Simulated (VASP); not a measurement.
Input of a VASP 6.6.1 run:

INCAR

```
SYSTEM = CdO3
  PREC = Accurate
  ENCUT = 600
  EDIFF = 1E-6
  ISMEAR = 0
  SIGMA = 0.2
  LREAL = .FALSE.
  LASPH = .TRUE.
  NELM = 120
  ALGO = Normal
  ISIF = 2
  LWAVE = .FALSE.
  LCHARG = .TRUE.
  GGA = PE
  LELF = .TRUE.
  LVHAR = .TRUE.
  NBANDS = 23
  GGA_COMPAT = .FALSE.
```

Contents of KPOINTS:

```
regular mesh
0
G
  6 5 4
  0 0 0
```

POSCAR

```
CdO3
1.0
    4.1839000798      0.0000000000      0.0000000000
    0.0000000000      4.4579267811      0.0000000000
    0.0000000000      0.0000000000      3.9709985694
Cd O
1 3
Direct
    0.5000000000      0.0000000000      0.0000000000
    0.0000000000      0.3582183242      0.0000000000
    0.0000000000      0.6417816758      0.0000000000
    0.5000000000      0.0000000000      0.5000000000
```

Potentials or basis: VASP PAW PBE potentials, release 64 (Cd, O).

Launch:

```bash
$ cat potpaw_PBE.64/Cd/POTCAR potpaw_PBE.64/O/POTCAR > POTCAR
$ mpirun -np 1 vasp_std > vasp.out
```

(1) Predict the largest force.

(2) What does it give for the band gap on the k mesh?

(3) Estimate the pressure.

## Answers

(1) 0.731 eV/Å.

(2) zero (bands 15 and 16 overlap by 0.37 eV).

(3) 1.5 GPa.

Caveat: the k points lie up to 0.40 Å⁻¹ apart; semilocal functionals underestimate gaps, and a narrow one can read as zero.

The PBE single point behind this (4 atoms in its input) took 79 s of wall time on one MPI rank of Intel Xeon 8481C. The host was shared with other jobs.
